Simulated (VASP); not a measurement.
Wanted: the native input for a VASP 6.6.1 run.

```
Task                   : single point
Functional             : r2SCAN
Potentials or basis    : VASP PAW PBE potentials, release 64 (P, N, Mg)
Cutoff                 : 520 eV
k mesh                 : 6 × 6 × 6
Occupations            : gaussian, width 0.01 eV
Spin                   : no spin polarisation
Dipole correction      : no
Further INCAR settings : ALGO = Normal; EDIFF = 1e-06; NBANDS = 16
```

Mg3PN:

```xyz
5
Lattice="4.1515 0.0000 0.0000 0.0000 4.1515 0.0000 0.0000 0.0000 4.1515" Properties=species:S:1:pos:R:3 pbc="T T T"
P     0.0000    0.0000    0.0000
N     2.0758    2.0758    2.0758
Mg    2.0758    2.0758    0.0000
Mg    2.0758    0.0000    2.0758
Mg    0.0000    2.0758    2.0758
```

These files were run (other wordings do the same):

POSCAR

```
Mg3PN
1.0
    4.1515493141      0.0000000000      0.0000000000
    0.0000000000      4.1515493141      0.0000000000
    0.0000000000      0.0000000000      4.1515493141
P N Mg
1 1 3
Direct
    0.0000000000      0.0000000000      0.0000000000
    0.5000000000      0.5000000000      0.5000000000
    0.5000000000      0.5000000000      0.0000000000
    0.5000000000      0.0000000000      0.5000000000
    0.0000000000      0.5000000000      0.5000000000
```

INCAR.step1

```
SYSTEM = Mg3PN
PREC = Accurate ; ENCUT = 520
ISMEAR = 0 ; SIGMA = 0.01
LREAL = .FALSE. ; LASPH = .TRUE.
NELM = 80 ; NBANDS = 16
GGA = PE ; ALGO = Normal
EDIFF = 1E-4 ; LWAVE = .TRUE.
LCHARG = .FALSE.
```

INCAR.step2

```
SYSTEM = Mg3PN
PREC = Accurate ; ENCUT = 520
EDIFF = 1E-6 ; ISMEAR = 0
SIGMA = 0.01 ; LREAL = .FALSE.
LASPH = .TRUE. ; NELM = 80
ALGO = Normal ; ISIF = 2
LWAVE = .FALSE. ; LCHARG = .FALSE.
METAGGA = R2SCAN ; LMIXTAU = .TRUE.
NBANDS = 16 ; ISTART = 1
```

KPOINTS

```
regular mesh
0
G
  6 6 6
  0 0 0
```

Potentials or basis: VASP PAW PBE potentials, release 64 (P, N, Mg).

Launch:

```bash
$ cat potpaw_PBE.64/P/POTCAR potpaw_PBE.64/N/POTCAR potpaw_PBE.64/Mg/POTCAR > POTCAR
$ cp INCAR.step1 INCAR
$ mpirun -np 1 vasp_std > vasp.out
$ cp INCAR.step2 INCAR
$ mpirun -np 1 vasp_std > vasp.out
```

It gave:

```json
{
  "Pressure": "-0.5 GPa",
  "Band gap on the k mesh": "2.19 eV"
}
```

Caveat: the PAW data sets were made with another functional, which shifts forces and pressure a little.

It took 69 s on 1 thread of Intel Xeon 8481C (shared host), peak memory 0.2 GiB.
